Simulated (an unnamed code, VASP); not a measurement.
SiSn7 in VASP and in the unnamed code

```
Si Sn
1.0
     6.43977    0.00000    0.00000
     0.00000    6.43977    0.00000
     0.00000    0.00000    6.43977
Si Sn
1 7
Direct
  0.00000 0.00000 0.00000
  0.00000 0.50000 0.50000
  0.23848 0.76152 0.76152
  0.50000 0.00000 0.50000
  0.76152 0.23848 0.76152
  0.76152 0.76152 0.23848
  0.50000 0.50000 0.00000
  0.23848 0.23848 0.23848
```

Alike in both runs: functional PBE; k mesh 6 × 6 × 6; occupations gaussian, width 0.1 eV; no spin polarisation.

The unnamed code relaxed the structure, and its values are those at the end. VASP's run is a single point on that final structure, the one shown.

|  | VASP | unnamed code |
| --- | --- | --- |
| version | VASP 6.6.1 | unnamed code |
| potentials or method | VASP PAW PBE potentials, release 64 (Si, Sn_d) | scalar-relativistic, plane waves, PAW |
| plane-wave cutoff (eV) | 500 | 420 |
| valence electrons in the cell | 102 | 102 |

The unnamed code gave:

- gap on the k mesh at the Fermi level (eV): none
- pressure (GPa): 1.3

Task: Which values does VASP return?

Result: gap on the k mesh at the Fermi level (eV): none; pressure (GPa): 1.2.

A gap of «none» marks a metal or a gap that the smearing closes. With one functional, cell and mesh, what is left measures potentials, basis and numerics. The unnamed code's warnings: stress scf threshold loose.

Cost of the runs:

- unnamed code: 43 s of wall time on 1 thread of an Intel Xeon Platinum 8259CL (Skylake/Cascade Lake), started by `dft run input.yaml --threads 1 --pin off --max-ram 2560MiB --backend cpu --events-out ev --progress --plain --runs-dir out`.

Each time is that of a single run on a host shared with other jobs, which can slow it. The unnamed code's time covers its whole relaxation, of 2 steps. The unnamed code was a development build.
